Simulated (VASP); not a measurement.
# La2Ta (P6/mmm) in VASP: notebook

The runs below take La2Ta through single point, relaxation of cell and atoms, with PBE.

Program: VASP 6.6.1. These are calculated values, not measurements. Logs are shortened: lines on timing, memory, paths and dates and some standing lists are left out, and cuts for length are marked.

## Step 1: The cell of the first run

It takes space group P6/mmm (No. 191, hexagonal). The conventional cell has a = 5.459 Å, b = 5.459 Å, c = 3.124 Å, α = 90.00°, β = 90.00°, γ = 120.00°. La (site symmetry -6m2) has 5 La at 3.12 to 3.15 Å and 6 Ta at 3.52 Å within 4.1 Å. Ta (site symmetry 6/mmm) has 2 Ta at 3.12 Å and 12 La at 3.52 Å within 4.1 Å.

The cell was generated, and may not be a known phase.

## Step 2: Single point, PBE

INCAR reads:

```
SYSTEM = La2Ta
PREC = Accurate
ENCUT = 500
EDIFF = 1E-6
ISMEAR = 0
SIGMA = 0.2
LREAL = .FALSE.
LASPH = .TRUE.
NELM = 200
ALGO = Normal
ISIF = 2
LWAVE = .FALSE.
LCHARG = .TRUE.
GGA = PE
LELF = .TRUE.
LVHAR = .TRUE.
NBANDS = 24
GGA_COMPAT = .FALSE.
LMAXMIX = 6
```

KPOINTS reads:

```
Automatic mesh
0
G
  4 4 6
  0 0 0
```

POSCAR reads:

```
La2Ta
1.0
    5.4585179858     -0.0000000027      0.0000000000
   -2.7292589906      4.7272152441      0.0000000000
    0.0000000000      0.0000000000      3.1238951333
La Ta
2 1
Direct
    0.3333333333      0.6666666667      0.5000000000
    0.6666666667      0.3333333333      0.5000000000
    0.0000000000      0.0000000000      0.0000000000
```

Potentials or basis: VASP PAW PBE potentials, release 64 (La, Ta_pv).

The run is started by

```
> cat potpaw_PBE.64/La/POTCAR potpaw_PBE.64/Ta_pv/POTCAR > POTCAR
> mpirun -np 1 vasp_std > vasp.out
```

OUTCAR:

```text
SYSTEM = La2Ta
   PREC = Accurate
   ENCUT = 500
   EDIFF = 1E-6
   ISMEAR = 0
   LREAL = .FALSE.
   LASPH = .TRUE.
   NELM = 200
   ISIF = 2
   GGA = PE

 ion  position               nearest neighbor table
   1  0.333  0.667  0.500-   2 3.15   2 3.15   2 3.15   3 3.52   3 3.52   3 3.52   3 3.52   3 3.52
                             3 3.52
   2  0.667  0.333  0.500-   1 3.15   1 3.15   1 3.15   3 3.52   3 3.52   3 3.52   3 3.52   3 3.52
                             3 3.52
   3  0.000  0.000  0.000-   1 3.52   2 3.52   1 3.52   2 3.52   2 3.52   2 3.52   1 3.52   1 3.52
                             2 3.52   2 3.52   1 3.52   1 3.52

  LATTYP: Found a hexagonal cell.
 ALAT       =     5.4585179858
 C/A-ratio  =     0.5722973051

  Lattice vectors:

 A1 = (   5.4585179858,  -0.0000000027,   0.0000000000)
 A2 = (  -2.7292589906,   4.7272152441,   0.0000000000)
 A3 = (   0.0000000000,   0.0000000000,   3.1238951333)

Analysis of symmetry for initial positions (statically):
=====================================================================
 Subroutine PRICEL returns:
 Original cell was already a primitive cell.

 Routine SETGRP: Setting up the symmetry group for a
 hexagonal supercell.

 Subroutine GETGRP returns: Found 24 space group operations
 (whereof 24 operations were pure point group operations)
 out of a pool of 24 trial point group operations.

The static configuration has the point symmetry D_6h.

Analysis of symmetry for dynamics (positions and initial velocities):
=====================================================================
 Subroutine PRICEL returns:
 Original cell was already a primitive cell.

 Routine SETGRP: Setting up the symmetry group for a
 hexagonal supercell.

 Subroutine GETGRP returns: Found 24 space group operations
 (whereof 24 operations were pure point group operations)
 out of a pool of 24 trial point group operations.

The dynamic configuration has the point symmetry D_6h.

 Subroutine INISYM returns: Found 24 space group operations
 (whereof 24 operations are pure point group operations),
 and found     1 'primitive' translations

----------------------------------------------------------------------------------------

                                     Primitive cell

  volume of cell :      80.6077

  direct lattice vectors                    reciprocal lattice vectors
     5.458517986 -0.000000003  0.000000000     0.183199909  0.105770517  0.000000000
    -2.729258991  4.727215244  0.000000000     0.000000000  0.211541034  0.000000000
     0.000000000  0.000000000  3.123895133     0.000000000  0.000000000  0.320113178

  length of vectors
     5.458517986  5.458517986  3.123895133     0.211541034  0.211541034  0.320113178

  position of ions in fractional coordinates (direct lattice)
     0.333333333  0.666666667  0.500000000
     0.666666667  0.333333333  0.500000000
     0.000000000  0.000000000  0.000000000

  ion indices of the primitive-cell ions
   primitive index   ion index
                 1           1
                 2           2
                 3           3

----------------------------------------------------------------------------------------

 KPOINTS: Automatic mesh

Automatic generation of k-mesh.
 Grid dimensions read from file:
 generate k-points for:    4    4    6

 Generating k-lattice:

  Cartesian coordinates                     Fractional coordinates (reciprocal lattice)
     0.045799977  0.026442629  0.000000000     0.250000000  0.000000000  0.000000000
     0.000000000  0.052885258  0.000000000     0.000000000  0.250000000  0.000000000
     0.000000000  0.000000000  0.053352196     0.000000000  0.000000000  0.166666667

  Length of vectors
     0.052885258  0.052885258  0.053352196

  Shift w.r.t. Gamma in fractional coordinates (k-lattice)
     0.000000000  0.000000000  0.000000000

 Subroutine IBZKPT returns following result:
 ===========================================

 Found     16 irreducible k-points:

 Following reciprocal coordinates:
            Coordinates               Weight
  0.000000  0.000000  0.000000      1.000000
  0.250000  0.000000  0.000000      6.000000
  0.500000  0.000000  0.000000      3.000000
  0.250000  0.250000  0.000000      6.000000
  0.000000  0.000000  0.166667      2.000000
  0.250000  0.000000  0.166667     12.000000
[... 8 lines left out ...]
  0.500000  0.000000  0.500000      3.000000
  0.250000  0.250000  0.500000      6.000000
   k-points           NKPTS =     16   k-points in BZ     NKDIM =     16   number of bands    NBANDS=     24
   number of dos      NEDOS =    301   number of ions     NIONS =      3
   total plane-waves  NPLWV =  38400
   dimension x,y,z NGX =    40 NGY =   40 NGZ =   24
   dimension x,y,z NGXF=    80 NGYF=   80 NGZF=   48
   ions per type =               2   1
   NGX,Y,Z   is equivalent  to a cutoff of  12.18, 12.18, 12.77 a.u.
   NGXF,Y,Z  is equivalent  to a cutoff of  24.36, 24.36, 25.54 a.u.
 SYSTEM =  La2Ta
   PREC   = accura    normal or accurate (medium, high low for compatibility)
   ISTART =      0    job   : 0-new  1-cont  2-samecut
   ICHARG =      2    charge: 1-file 2-atom 10-const
   ISPIN  =      1    spin polarized calculation?
   LNONCOLLINEAR =      F non collinear calculations
   LSORBIT =      F    spin-orbit coupling
   LASPH  =      T    aspherical Exc in radial PAW
   ENCUT  =  500.0 eV  36.75 Ry    6.06 a.u.   9.95  9.95  5.70*2*pi/ulx,y,z
   NELM   =    200;   NELMIN=  2; NELMDL= -5     # of ELM steps
   EDIFF  = 0.1E-05   stopping-criterion for ELM
   LREAL  =      F    real-space projection
   EDIFFG = 0.1E-04   stopping-criterion for IOM
   NSW    =      0    number of steps for IOM
   IBRION =     -1    ionic relax: 0-MD 1-quasi-New 2-CG
   NFREE  =      0    steps in history (QN), initial steepest desc. (CG)
   ISIF   =      2    stress and relaxation
   ISYM   =      2    0-nonsym 1-usesym 2-fastsym
   POTIM  = 0.5000    time-step for ionic-motion
   TEBEG  =    0.0;   TEEND  =   0.0 temperature during run
   PSTRESS=    0.0 pullay stress
   NELECT =      33.0000    total number of electrons
   NUPDOWN=      -1.0000    fix difference up-down
   EMIN   =  10.00;   EMAX   =-10.00  energy-range for DOS
   EFERMI =   0.00;   METHOD = LEGACY
   ISMEAR =     0;   SIGMA  =   0.20  broadening in eV -4-tet -1-fermi 0-gaus
   EFERMI_NEDOS =   21; number of points for ismear=-14 and -15
   IALGO  =     38    algorithm
   IMIX   =      4    mixing-type and parameters
     AMIX     =   0.40;   BMIX     =  1.00
     AMIX_MAG =   1.60;   BMIX_MAG =  1.00
  volume/ion in A,a.u.               =      26.87       181.32
  Fermi-wavevector in a.u.,A,eV,Ry     =   1.215590  2.297133 20.104788  1.477660
  Thomas-Fermi vector in A             =   2.350972
   LORBIT       =      0    0 simple, 1 ext, 2 COOP (PROOUT), +10 PAW based schemes
   GGA     = PE    functional components
   LHFCALC =     F    Hartree Fock is set to
   AEXX    =    0.0000 exact exchange contribution
   IVDW    =     0    specifies the selected vdW correction
   LEPSILON=     F    determine dielectric tensor
   LRPA    =     F    only Hartree local field effects (RPA)
 non-spin polarized calculation
 Gauss-broadening in eV      SIGMA  =   0.20
  energy-cutoff  :      500.00
  volume of cell :       80.61
 maximum number of plane-waves:      2060
 NGX is ok and might be reduce to    40

 number of electron      33.0000001 magnetization

 Free energy of the ion-electron system (eV)
  ---------------------------------------------------
  ext. energy  EPLUGINS =         0.00000000
  ---------------------------------------------------
  free energy    TOTEN  =       -20.07551598 eV

  energy without entropy =      -19.96802896  energy(sigma->0) =      -20.02177247

 E-fermi :   8.4886     XC(G=0): -10.8633

 val. band max:        8.4372462545   @ k =   0.5000   0.0000   0.3333
 cond. band min:       8.5022815928   @ k =   0.2500   0.0000   0.3333
 fundamental gap:      0.0650353384
 Fermi energy:         8.4885840698

 k-point     1 :       0.0000    0.0000    0.0000
  band No.  band energies     occupation
      1     -25.9186      2.00000
      2     -25.9186      2.00000
      3     -25.6193      2.00000
      4     -24.0908      2.00000
      5     -23.4878      2.00000
      6      -8.5599      2.00000
[... 16 lines left out ...]
     23      10.7187      0.00000
     24      10.7595      0.00000

 k-point     2 :       0.2500    0.0000    0.0000
  band No.  band energies     occupation
      1     -25.9229      2.00000
      2     -25.9188      2.00000
      3     -25.6193      2.00000
      4     -24.0129      2.00000
      5     -23.5694      2.00000
      6      -8.6376      2.00000
[... 16 lines left out ...]
     23      10.7075      0.00000
     24      10.7859      0.00000

 k-point     3 :       0.5000    0.0000    0.0000
  band No.  band energies     occupation
      1     -25.9270      2.00000
      2     -25.9190      2.00000
      3     -25.6192      2.00000
      4     -23.8872      2.00000
      5     -23.6989      2.00000
      6      -8.7069      2.00000
[... 16 lines left out ...]
     23      10.8615      0.00000
     24      11.0449      0.00000

 k-point     4 :       0.2500    0.2500    0.0000
  band No.  band energies     occupation
      1     -25.9250      2.00000
      2     -25.9209      2.00000
      3     -25.6192      2.00000
      4     -23.8903      2.00000
      5     -23.6958      2.00000
      6      -8.7922      2.00000
[... 16 lines left out ...]
     23      10.7971      0.00000
     24      10.9117      0.00000

 k-point     5 :       0.0000    0.0000    0.1667
  band No.  band energies     occupation
      1     -25.9100      2.00000
      2     -25.9100      2.00000
      3     -25.7039      2.00000
      4     -23.9829      2.00000
      5     -23.3861      2.00000
      6      -8.4433      2.00000
[... 16 lines left out ...]
     23      10.7849      0.00000
     24      10.8126      0.00000

 k-point     6 :       0.2500    0.0000    0.1667
  band No.  band energies     occupation
      1     -25.9132      2.00000
      2     -25.9101      2.00000
      3     -25.7033      2.00000
      4     -23.9078      2.00000
      5     -23.4672      2.00000
      6      -8.5235      2.00000
[... 16 lines left out ...]
     23      10.7684      0.00000
     24      10.9690      0.00000
[... 163 lines left out ...]
 k-point    13 :       0.0000    0.0000    0.5000
  band No.  band energies     occupation
      1     -25.9496      2.00000
      2     -25.8840      2.00000
      3     -25.8840      2.00000
      4     -23.6353      2.00000
      5     -23.0581      2.00000
      6      -9.3457      2.00000
[... 16 lines left out ...]
     23      10.8510      0.00000
     24      11.1245      0.00000

 k-point    14 :       0.2500    0.0000    0.5000
  band No.  band energies     occupation
      1     -25.9480      2.00000
      2     -25.8844      2.00000
      3     -25.8841      2.00000
      4     -23.5682      2.00000
      5     -23.1371      2.00000
      6      -9.2540      2.00000
[... 16 lines left out ...]
     23      10.9533      0.00000
     24      11.1879      0.00000

 k-point    15 :       0.5000    0.0000    0.5000
  band No.  band energies     occupation
      1     -25.9464      2.00000
      2     -25.8848      2.00000
      3     -25.8841      2.00000
      4     -23.4560      2.00000
      5     -23.2612      2.00000
      6      -9.1053      2.00000
[... 16 lines left out ...]
     23      10.9397      0.00000
     24      10.9817      0.00000

 k-point    16 :       0.2500    0.2500    0.5000
  band No.  band energies     occupation
      1     -25.9464      2.00000
      2     -25.8846      2.00000
      3     -25.8843      2.00000
      4     -23.4553      2.00000
      5     -23.2619      2.00000
      6      -9.1102      2.00000
[... 16 lines left out ...]
     23      11.1316      0.00000
     24      11.1468      0.00000

------------------------ aborting loop because EDIFF is reached ----------------------------------------

  FORCE on cell =-STRESS in cart. coord.  units (eV):
  Direction    XX          YY          ZZ          XY          YZ          ZX
  --------------------------------------------------------------------------------------
  -------------------------------------------------------------------------------------
  Total        0.3499037      0.3499037      0.2395357     -0.0000000     -0.0000000     -0.0000000
  in kB        6.9547670      6.9547670      4.7610672     -0.0000000     -0.0000000     -0.0000000
  external PRESSURE =       6.2235338 kB  Pullay stress =       0.0000000 kB

 VOLUME and BASIS-vectors are now :
 -----------------------------------------------------------------------------
  energy-cutoff  :      500.00
  volume of cell :       80.61
      direct lattice vectors                 reciprocal lattice vectors
     5.458517986 -0.000000003  0.000000000     0.183199909  0.105770517  0.000000000
    -2.729258991  4.727215244  0.000000000     0.000000000  0.211541034  0.000000000
     0.000000000  0.000000000  3.123895133     0.000000000  0.000000000  0.320113178

 POSITION                                       TOTAL-FORCE (eV/Angst)
 -----------------------------------------------------------------------------------
      0.00000      3.15148      1.56195         0.000000     -0.000000     -0.000000
      2.72926      1.57574      1.56195        -0.000000      0.000000      0.000000
      0.00000      0.00000      0.00000        -0.000000     -0.000000     -0.000000
 -----------------------------------------------------------------------------------
    total drift:                                0.000000     -0.000000      0.000000

  FREE ENERGIE OF THE ION-ELECTRON SYSTEM (eV)
  ---------------------------------------------------
  free  energy   TOTEN  =       -20.0755159839 eV

  energy  without entropy=      -19.9680289637  energy(sigma->0) =      -20.02177247
```

It took 37 s on 1 thread of Intel Xeon (Emerald Rapids), shared host; peak memory 0.2 GiB.

Results:

```yaml
Free_energy: -20.0755 eV
Pressure: 0.6 GPa
Band_gap_on_the_k_mesh: zero (an odd number of electrons rules out a gap without spin polarisation)
```

Caveat: spin-orbit coupling is left out, which moves the levels of the heavy elements.

## Step 3: Relaxation of cell and atoms, PBE

This run uses another cell than the first one, of 25.47 Å³/atom.

INCAR reads:

```
SYSTEM = La2Ta
ALGO = Normal
EDIFF = 1E-7
EDIFFG = -0.08
ENCUT = 500
GGA = PE
GGA_COMPAT = .FALSE.
IBRION = 2
ISIF = 3
ISMEAR = 0
LASPH = .TRUE.
LCHARG = .FALSE.
LMAXMIX = 6
LREAL = .FALSE.
LWAVE = .FALSE.
NELM = 200
NELMIN = 4
NSW = 36
PREC = Accurate
SIGMA = 0.2
```

KPOINTS reads:

```
k-points
0
G
  6 6 3
  0 0 0
```

POSCAR reads:

```
La2Ta
1.0
    3.5650350900      0.0000000000      0.0000000000
   -1.7825175400      3.0874109500      0.0000000000
    0.0000000000      0.0000000000      6.9408533000
La Ta
2 1
Direct
    0.0000000000      0.0000000000      0.7927711100
    0.0000000000      0.0000000000      0.2072288900
    0.0000000000      0.0000000000      0.5000000000
```

Potentials or basis: VASP PAW PBE potentials, release 64 (La, Ta_pv).

The run is started by

```
> cat potpaw_PBE.64/La/POTCAR potpaw_PBE.64/Ta_pv/POTCAR > POTCAR
> mpirun -np 1 vasp_std > vasp.out
```

Run time: 13 min. Hardware: 1 thread of Intel Xeon (Emerald Rapids), shared host; peak memory 0.22 GiB.

It converged, with:

```
Free energy                           : -19.1032 eV
Relaxed volume                        : 28.13 Å³/atom
Relaxed cell                          : a = 3.233 Å, b = 3.233 Å, c = 9.327 Å, α = 90.00°, β = 90.00°, γ = 120.00°
Space group after relaxing (to 0.1 Å) : P6/mmm (No. 191)
Energy gained by relaxing             : 2824.3 meV/atom
Ionic steps                           : 19
Pressure after relaxing               : 0.1 GPa
Largest force after relaxing          : 0.004 eV/Å
Band gap on the k mesh                : zero (an odd number of electrons rules out a gap without spin polarisation)
```

Forces on the atoms (eV/Å):
```
La   0.000  0.000  0.004
La   0.000  0.000 -0.004
Ta   0.000  0.000  0.000
```

The path:
| step | energy change (eV) | largest force (eV/Å) | pressure (GPa) | volume (Å³) |
| --- | --- | --- | --- | --- |
| 1 | 0.0000 | 16.8002 | 54.13 | 76.40 |
| 2 | -1.8490 | 0.0287 | -13.88 | 170.33 |
| 3 | -5.4647 | 5.1109 | -4.64 | 113.63 |
| 4 | -6.9837 | 0.5598 | -3.72 | 101.66 |
| 5 | -7.0350 | 0.7679 | -5.63 | 104.41 |
| 6 | -7.5732 | 1.0692 | -0.92 | 88.87 |
| 7 | -7.6555 | 1.2710 | 2.75 | 82.41 |
| 8 | -8.0017 | 1.5354 | 3.73 | 78.59 |
| 9 | -8.0421 | 1.7404 | 5.54 | 76.03 |
| 10 | -8.3345 | 0.8058 | 1.31 | 80.47 |
| 11 | -8.3963 | 0.5449 | -0.19 | 82.98 |
| 12 | -8.3807 | 0.1024 | -2.02 | 88.10 |
| 13 | -8.4111 | 0.3894 | -1.05 | 84.88 |
| 14 | -8.4544 | 0.2150 | 0.06 | 83.25 |
| 15 | -8.4604 | 0.1380 | 0.74 | 82.40 |
| 16 | -8.4661 | 0.1331 | 0.16 | 83.53 |
| 17 | -8.4672 | 0.1317 | -0.22 | 84.31 |
| 18 | -8.4698 | 0.0974 | -0.14 | 84.33 |
| 19 | -8.4730 | 0.0036 | 0.09 | 84.40 |

Final structure:
```yaml
crystal:
  lattice:
    - [3.23260, 0.00000, 0.00000]
    - [-1.61630, 2.79951, 0.00000]
    - [0.00000, 0.00000, 9.32679]
  atoms:
    - { symbol: La, position: [0.00000, 0.00000, 0.81572] }
    - { symbol: La, position: [0.00000, 0.00000, 0.18428] }
    - { symbol: Ta, position: [0.00000, 0.00000, 0.50000] }
```

Levels at points of the mesh, in eV from the Fermi level:
| k point | band 13 | band 14 | band 15 | band 16 | band 17 | band 18 | band 19 | band 20 |
| --- | --- | --- | --- | --- | --- | --- | --- | --- |
| (0.00, 0.00, 0.00) | -1.92 | -1.37 | -1.04 | 0.62 | 0.62 | 0.68 | 1.46 | 1.53 |
| (0.50, 0.00, 0.00) | -2.32 | -2.17 | -1.61 | -1.45 | -0.70 | 0.97 | 1.23 | 2.05 |

Caveat: a cell axis changed by over 15 % at a fixed basis, so the end point is rough; spin-orbit coupling is left out, which moves the levels of the heavy elements.

The gap in the log of VASP goes by the Fermi energy; the results here count the filled bands.